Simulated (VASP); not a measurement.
# Mo (P6_3/mmc) in VASP: single point with PBEsol

Aim: the single point of Mo with PBEsol.

All numbers are computed with VASP 6.6.1; they aren't measurements. Logs are shortened: lines on timing, memory, paths and dates and some standing lists are left out, and cuts for length are marked.

**1. The cell of the first run**

It takes space group P6_3/mmc (No. 194, hexagonal). The conventional cell has a = 2.730 Å, b = 2.730 Å, c = 4.839 Å, α = 90.00°, β = 90.00°, γ = 120.00°. Mo (site symmetry -6m2) has 12 Mo at 2.73 to 2.89 Å within 3.6 Å.

This isn't the form of Mo at room conditions, which is bcc.

**2. Single point, PBEsol**

Input file INCAR:

```
PREC = Accurate
ENCUT = 500
EDIFF = 1E-6
ISMEAR = 0
SIGMA = 0.1
LREAL = False
LASPH = True
NELM = 120
ALGO = Normal
ISIF = 2
LWAVE = False
LCHARG = True
GGA = PS
LELF = True
LVHAR = True
NBANDS = 21
GGA_COMPAT = False
```

Input file KPOINTS:

```
Automatic mesh
0
Gamma
  18 18 10
```

Input file POSCAR:

```
Mo
1.0
    2.7299992606      0.0000000000      0.0000000000
   -1.3649996303      2.3642487120      0.0000000000
    0.0000000000      0.0000000000      4.8389884094
Mo
2
Direct
    0.3333333333      0.6666666667      0.2500000000
    0.6666666667      0.3333333333      0.7500000000
```

Potentials or basis: VASP PAW PBE potentials, release 64 (Mo_sv).

Command:

```
> cat potpaw_PBE.64/Mo_sv/POTCAR > POTCAR
> mpirun -np 1 vasp_std > vasp.out
```

OUTCAR:

```text
PREC = Accurate
   ENCUT = 500
   EDIFF = 1E-6
   ISMEAR = 0
   LREAL = False
   LASPH = True
   NELM = 120
   ISIF = 2
   GGA = PS

 ion  position               nearest neighbor table
   1  0.333  0.667  0.250-   2 2.89   2 2.89   2 2.89   2 2.89   2 2.89   2 2.89
   2  0.667  0.333  0.750-   1 2.89   1 2.89   1 2.89   1 2.89   1 2.89   1 2.89

  LATTYP: Found a hexagonal cell.
 ALAT       =     2.7299992606
 C/A-ratio  =     1.7725237070

  Lattice vectors:

 A1 = (   2.7299992606,   0.0000000000,   0.0000000000)
 A2 = (  -1.3649996303,   2.3642487120,   0.0000000000)
 A3 = (   0.0000000000,   0.0000000000,   4.8389884094)

Analysis of symmetry for initial positions (statically):
=====================================================================
 Subroutine PRICEL returns:
 Original cell was already a primitive cell.

 Routine SETGRP: Setting up the symmetry group for a
 hexagonal supercell.

 Subroutine GETGRP returns: Found 24 space group operations
 (whereof 12 operations were pure point group operations)
 out of a pool of 24 trial point group operations.

The static configuration has the point symmetry D_3d.
 The point group associated with its full space group is D_6h.

Analysis of symmetry for dynamics (positions and initial velocities):
=====================================================================
 Subroutine PRICEL returns:
 Original cell was already a primitive cell.

 Routine SETGRP: Setting up the symmetry group for a
 hexagonal supercell.

 Subroutine GETGRP returns: Found 24 space group operations
 (whereof 12 operations were pure point group operations)
 out of a pool of 24 trial point group operations.

The dynamic configuration has the point symmetry D_3d.
 The point group associated with its full space group is D_6h.

 Subroutine INISYM returns: Found 24 space group operations
 (whereof 12 operations are pure point group operations),
 and found     1 'primitive' translations

----------------------------------------------------------------------------------------

                                     Primitive cell

  volume of cell :      31.2328

  direct lattice vectors                    reciprocal lattice vectors
     2.729999261  0.000000000  0.000000000     0.366300466  0.211483672  0.000000000
    -1.364999630  2.364248712  0.000000000     0.000000000  0.422967345  0.000000000
     0.000000000  0.000000000  4.838988409     0.000000000  0.000000000  0.206654762

  length of vectors
     2.729999261  2.729999261  4.838988409     0.422967345  0.422967345  0.206654762

  position of ions in fractional coordinates (direct lattice)
     0.333333333  0.666666667  0.250000000
     0.666666667  0.333333333  0.750000000

  ion indices of the primitive-cell ions
   primitive index   ion index
                 1           1
                 2           2

----------------------------------------------------------------------------------------

 KPOINTS: Automatic mesh

Automatic generation of k-mesh.
 Grid dimensions read from file:
 generate k-points for:   18   18   10

 Generating k-lattice:

  Cartesian coordinates                     Fractional coordinates (reciprocal lattice)
     0.020350026  0.011749093  0.000000000     0.055555556  0.000000000  0.000000000
     0.000000000  0.023498186  0.000000000     0.000000000  0.055555556  0.000000000
     0.000000000  0.000000000  0.020665476     0.000000000  0.000000000  0.100000000

  Length of vectors
     0.023498186  0.023498186  0.020665476

  Shift w.r.t. Gamma in fractional coordinates (k-lattice)
     0.000000000  0.000000000  0.000000000

 Subroutine IBZKPT returns following result:
 ===========================================

 Found    222 irreducible k-points:

 Following reciprocal coordinates:
            Coordinates               Weight
  0.000000  0.000000  0.000000      1.000000
  0.055556 -0.000000  0.000000      6.000000
  0.111111 -0.000000  0.000000      6.000000
  0.166667 -0.000000  0.000000      6.000000
  0.222222 -0.000000  0.000000      6.000000
  0.277778 -0.000000  0.000000      6.000000
[... 16 lines left out ...]
  0.333333  0.111111  0.000000     12.000000
  0.388889  0.111111  0.000000     12.000000
 [... further k-points ...]
   k-points           NKPTS =    222   k-points in BZ     NKDIM =    222   number of bands    NBANDS=     21
   number of dos      NEDOS =    301   number of ions     NIONS =      2
   total plane-waves  NPLWV =  14400
   dimension x,y,z NGX =    20 NGY =   20 NGZ =   36
   dimension x,y,z NGXF=    40 NGYF=   40 NGZF=   72
   ions per type =               2
   NGX,Y,Z   is equivalent  to a cutoff of  12.18, 12.18, 12.37 a.u.
   NGXF,Y,Z  is equivalent  to a cutoff of  24.36, 24.36, 24.74 a.u.
 SYSTEM =  unknown system
   PREC   = accura    normal or accurate (medium, high low for compatibility)
   ISTART =      0    job   : 0-new  1-cont  2-samecut
   ICHARG =      2    charge: 1-file 2-atom 10-const
   ISPIN  =      1    spin polarized calculation?
   LNONCOLLINEAR =      F non collinear calculations
   LSORBIT =      F    spin-orbit coupling
   LASPH  =      T    aspherical Exc in radial PAW
   ENCUT  =  500.0 eV  36.75 Ry    6.06 a.u.   4.98  4.98  8.82*2*pi/ulx,y,z
   NELM   =    120;   NELMIN=  2; NELMDL= -5     # of ELM steps
   EDIFF  = 0.1E-05   stopping-criterion for ELM
   LREAL  =      F    real-space projection
   EDIFFG = 0.1E-04   stopping-criterion for IOM
   NSW    =      0    number of steps for IOM
   IBRION =     -1    ionic relax: 0-MD 1-quasi-New 2-CG
   NFREE  =      0    steps in history (QN), initial steepest desc. (CG)
   ISIF   =      2    stress and relaxation
   ISYM   =      2    0-nonsym 1-usesym 2-fastsym
   POTIM  = 0.5000    time-step for ionic-motion
   TEBEG  =    0.0;   TEEND  =   0.0 temperature during run
   PSTRESS=    0.0 pullay stress
   NELECT =      28.0000    total number of electrons
   NUPDOWN=      -1.0000    fix difference up-down
   EMIN   =  10.00;   EMAX   =-10.00  energy-range for DOS
   EFERMI =   0.00;   METHOD = LEGACY
   ISMEAR =     0;   SIGMA  =   0.10  broadening in eV -4-tet -1-fermi 0-gaus
   EFERMI_NEDOS =   21; number of points for ismear=-14 and -15
   IALGO  =     38    algorithm
   IMIX   =      4    mixing-type and parameters
     AMIX     =   0.40;   BMIX     =  1.00
     AMIX_MAG =   1.60;   BMIX_MAG =  1.00
  volume/ion in A,a.u.               =      15.62       105.38
  Fermi-wavevector in a.u.,A,eV,Ry     =   1.578547  2.983021 33.903126  2.491809
  Thomas-Fermi vector in A             =   2.679061
   LORBIT       =      0    0 simple, 1 ext, 2 COOP (PROOUT), +10 PAW based schemes
   GGA     = PS    functional components
   LHFCALC =     F    Hartree Fock is set to
   AEXX    =    0.0000 exact exchange contribution
   IVDW    =     0    specifies the selected vdW correction
   LEPSILON=     F    determine dielectric tensor
   LRPA    =     F    only Hartree local field effects (RPA)
 non-spin polarized calculation
 Gauss-broadening in eV      SIGMA  =   0.10
  energy-cutoff  :      500.00
  volume of cell :       31.23
 maximum number of plane-waves:       825
 NGX is ok and might be reduce to    20

 number of electron      27.9999999 magnetization

 Free energy of the ion-electron system (eV)
  ---------------------------------------------------
  ext. energy  EPLUGINS =         0.00000000
  ---------------------------------------------------
  free energy    TOTEN  =       -22.66498517 eV

  energy without entropy =      -22.65143048  energy(sigma->0) =      -22.65820783

 E-fermi :  12.1768     XC(G=0): -13.5126

 val. band max:       12.1648771592   @ k =   0.1111   0.0556   0.2000
 cond. band min:      12.1827086162   @ k =   0.2778   0.2778   0.1000
 fundamental gap:      0.0178314570
 Fermi energy:        12.1768090752

 k-point     1 :       0.0000    0.0000    0.0000
  band No.  band energies     occupation
      1     -48.5835      2.00000
      2     -48.4033      2.00000
      3     -23.2308      2.00000
      4     -22.0582      2.00000
      5     -21.8945      2.00000
      6     -21.8945      2.00000
[... 13 lines left out ...]
     20      15.6731      0.00000
     21      22.2097      0.00000

 k-point     2 :       0.0556   -0.0000    0.0000
  band No.  band energies     occupation
      1     -48.5756      2.00000
      2     -48.3978      2.00000
      3     -23.2168      2.00000
      4     -22.0599      2.00000
      5     -21.9385      2.00000
      6     -21.9066      2.00000
[... 13 lines left out ...]
     20      16.1495      0.00000
     21      22.1917      0.00000

 k-point     3 :       0.1111   -0.0000    0.0000
  band No.  band energies     occupation
      1     -48.5527      2.00000
      2     -48.3819      2.00000
      3     -23.1758      2.00000
      4     -22.0653      2.00000
      5     -22.0644      2.00000
      6     -21.9486      2.00000
[... 13 lines left out ...]
     20      17.1441      0.00000
     21      22.1243      0.00000

 k-point     4 :       0.1667   -0.0000    0.0000
  band No.  band energies     occupation
      1     -48.5171      2.00000
      2     -48.3578      2.00000
      3     -23.1106      2.00000
      4     -22.2557      2.00000
      5     -22.1379      2.00000
      6     -22.0758      2.00000
[... 13 lines left out ...]
     20      18.2889      0.00000
     21      21.9906      0.00000

 k-point     5 :       0.2222   -0.0000    0.0000
  band No.  band energies     occupation
      1     -48.4726      2.00000
      2     -48.3286      2.00000
      3     -23.0260      2.00000
      4     -22.4876      2.00000
      5     -22.3635      2.00000
      6     -22.0930      2.00000
[... 13 lines left out ...]
     20      19.4601      0.00000
     21      21.8041      0.00000

 k-point     6 :       0.2778   -0.0000    0.0000
  band No.  band energies     occupation
      1     -48.4237      2.00000
      2     -48.2984      2.00000
      3     -22.9283      2.00000
      4     -22.7307      2.00000
      5     -22.5963      2.00000
      6     -22.1184      2.00000
[... 13 lines left out ...]
     20      20.5882      0.00000
     21      21.6159      0.00000

 k-point     7 :       0.3333   -0.0000    0.0000
  band No.  band energies     occupation
      1     -48.3757      2.00000
      2     -48.2715      2.00000
      3     -22.9555      2.00000
      4     -22.8255      2.00000
      5     -22.8094      2.00000
      6     -22.1753      2.00000
[... 13 lines left out ...]
     20      21.4893      0.00000
     21      21.6069      0.00000
[... 291 lines left out ...]
      1     -48.4549      2.00000
      2     -48.3174      2.00000
      3     -22.9914      2.00000
      4     -22.5181      2.00000
      5     -22.4602      2.00000
      6     -22.1011      2.00000
[... 13 lines left out ...]
     20      20.0247      0.00000
     21      21.7867      0.00000

 k-point    21 :       0.2222    0.1111    0.0000
  band No.  band energies     occupation
      1     -48.4084      2.00000
      2     -48.2894      2.00000
      3     -22.8967      2.00000
      4     -22.7348      2.00000
      5     -22.6492      2.00000
      6     -22.1658      2.00000
[... 13 lines left out ...]
     20      21.1448      0.00000
     21      21.7081      0.00000

 k-point    22 :       0.2778    0.1111    0.0000
  band No.  band energies     occupation
      1     -48.3628      2.00000
      2     -48.2645      2.00000
      3     -22.9377      2.00000
      4     -22.8205      2.00000
      5     -22.7967      2.00000
      6     -22.2458      2.00000
[... 13 lines left out ...]
     20      21.7831      0.00000
     21      22.1974      0.00000

 k-point    23 :       0.3333    0.1111    0.0000
  band No.  band energies     occupation
      1     -48.3233      2.00000
      2     -48.2462      2.00000
      3     -23.1008      2.00000
      4     -22.9582      2.00000
      5     -22.7012      2.00000
      6     -22.3103      2.00000
[... 13 lines left out ...]
     20      21.9011      0.00000
     21      23.0941      0.00000

 k-point    24 :       0.3889    0.1111    0.0000
  band No.  band energies     occupation
      1     -48.2953      2.00000
      2     -48.2363      2.00000
      3     -23.2061      2.00000
      4     -23.0473      2.00000
      5     -22.6254      2.00000
      6     -22.3519      2.00000
[... 13 lines left out ...]
     20      21.2638      0.00000
     21      23.6613      0.00000

 [... further k-points ...]

------------------------ aborting loop because EDIFF is reached ----------------------------------------

  FORCE on cell =-STRESS in cart. coord.  units (eV):
  Direction    XX          YY          ZZ          XY          YZ          ZX
  --------------------------------------------------------------------------------------
  -------------------------------------------------------------------------------------
  Total        0.1148267      0.1148267      0.0889731      0.0000000     -0.0000000      0.0000000
  in kB        5.8903808      5.8903808      4.5641384      0.0000000     -0.0000000      0.0000000
  external PRESSURE =       5.4483000 kB  Pullay stress =       0.0000000 kB

 VOLUME and BASIS-vectors are now :
 -----------------------------------------------------------------------------
  energy-cutoff  :      500.00
  volume of cell :       31.23
      direct lattice vectors                 reciprocal lattice vectors
     2.729999261  0.000000000  0.000000000     0.366300466  0.211483672  0.000000000
    -1.364999630  2.364248712  0.000000000     0.000000000  0.422967345  0.000000000
     0.000000000  0.000000000  4.838988409     0.000000000  0.000000000  0.206654762

 POSITION                                       TOTAL-FORCE (eV/Angst)
 -----------------------------------------------------------------------------------
     -0.00000      1.57617      1.20975        -0.000000     -0.000000      0.000000
      1.36500      0.78808      3.62924         0.000000      0.000000      0.000000
 -----------------------------------------------------------------------------------
    total drift:                               -0.000000      0.000000     -0.000000

  FREE ENERGIE OF THE ION-ELECTRON SYSTEM (eV)
  ---------------------------------------------------
  free  energy   TOTEN  =       -22.6649851741 eV

  energy  without entropy=      -22.6514304821  energy(sigma->0) =      -22.65820783
```

Run time: 87 s. Hardware: 1 thread of Intel Xeon 8481C, shared host; peak memory 0.22 GiB.

What came out:

```yaml
Free_energy: -22.6650 eV
Pressure: 0.5 GPa
Band_gap_on_the_k_mesh: zero (bands 14 and 15 overlap by 1.96 eV)
```

Levels at points of the mesh, in eV from the Fermi level:
| k point | band 10 | band 11 | band 12 | band 13 | band 14 | band 15 | band 16 | band 17 | band 18 | band 19 |
| --- | --- | --- | --- | --- | --- | --- | --- | --- | --- | --- |
| (0.00, 0.00, 0.00) | -4.87 | -1.78 | -0.70 | -0.70 | -0.17 | -0.17 | 0.68 | 1.47 | 1.47 | 3.50 |
| (0.50, 0.00, 0.00) | -4.36 | -4.24 | -1.23 | -0.46 | -0.32 | -0.20 | 3.83 | 4.64 | 4.91 | 6.10 |
| (0.00, 0.00, 0.50) | -5.24 | -1.95 | -1.95 | -0.66 | -0.66 | -0.66 | -0.66 | 2.81 | 2.81 | 2.81 |
| (0.50, 0.00, 0.50) | -4.89 | -3.44 | -3.44 | 1.25 | 1.25 | 1.85 | 1.85 | 4.79 | 4.79 | 4.82 |

Caveat: the PAW data sets were made with another functional, which shifts forces and pressure a little.
